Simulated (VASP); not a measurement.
## TiSb: electric field gradients with LDA

Crystal: TiSb.

```
Ti Sb
1.0
     4.08958    0.00000    0.00000
    -2.04479    3.54168    0.00000
     0.00000    0.00000    6.26258
Ti Sb
2 2
Direct
  0.00000 0.00000 0.00000
  0.00000 0.00000 0.50000
  0.33333 0.66667 0.25000
  0.66667 0.33333 0.75000
```

| Quantity | Value |
| --- | --- |
| Program | VASP 6.6.1 |
| Task | electric field gradients |
| Functional | LDA |
| Potentials or basis | VASP PAW LDA potentials, release 64 (Ti_sv, Sb) |
| Cutoff | 520 eV |
| k mesh | 12 × 12 × 7 |
| Occupations | fermi-dirac, width 0.03 eV |
| Spin | no spin polarisation |
| Dipole correction | no |
| Further INCAR settings | ALGO = Normal; EDIFF = 1e-08; NBANDS = 25 |

```json
{"Pressure": "-7.6 GPa", "Band gap on the k mesh": "zero (bands 17 and 18 overlap by 0.48 eV)", "Largest electric field gradient by atom": "Ti -52.6; Sb +30.7 V/Å²"}
```

Stress tensor (GPa, compression positive):
```
-7.42  0.00  0.00
 0.00 -7.42  0.00
 0.00  0.00 -7.85
```

Levels at points of the mesh, in eV from the Fermi level:
```csv
k point,band 13,band 14,band 15,band 16,band 17,band 18,band 19,band 20,band 21,band 22
"(0.00, 0.00, 0.00)",-2.50,-1.05,-0.28,-0.28,-0.03,-0.03,0.96,0.96,1.21,1.21
"(0.50, 0.00, 0.00)",-2.78,-2.64,-2.34,-1.47,-1.25,0.57,0.65,0.72,0.72,1.23
```

Electric field gradients, principal values (V/Å²):
```
atom    least   middle  greatest (by size)
1 Ti   26.295   26.299             -52.594
2 Ti   26.295   26.299             -52.594
3 Sb  -15.347  -15.347              30.694
4 Sb  -15.347  -15.347              30.694
```

Wall time 96 s on 1 thread of AMD EPYC 9R45 96-Core Processor (Zen 5) (shared host), peak memory 0.25 GiB.

Caveat: the cell stands under tension; without QUAD_EFG the Cq values of the log hold for a quadrupole moment of 1 mb, not for the nuclei; spin-orbit coupling is left out, which moves the levels of the heavy elements.
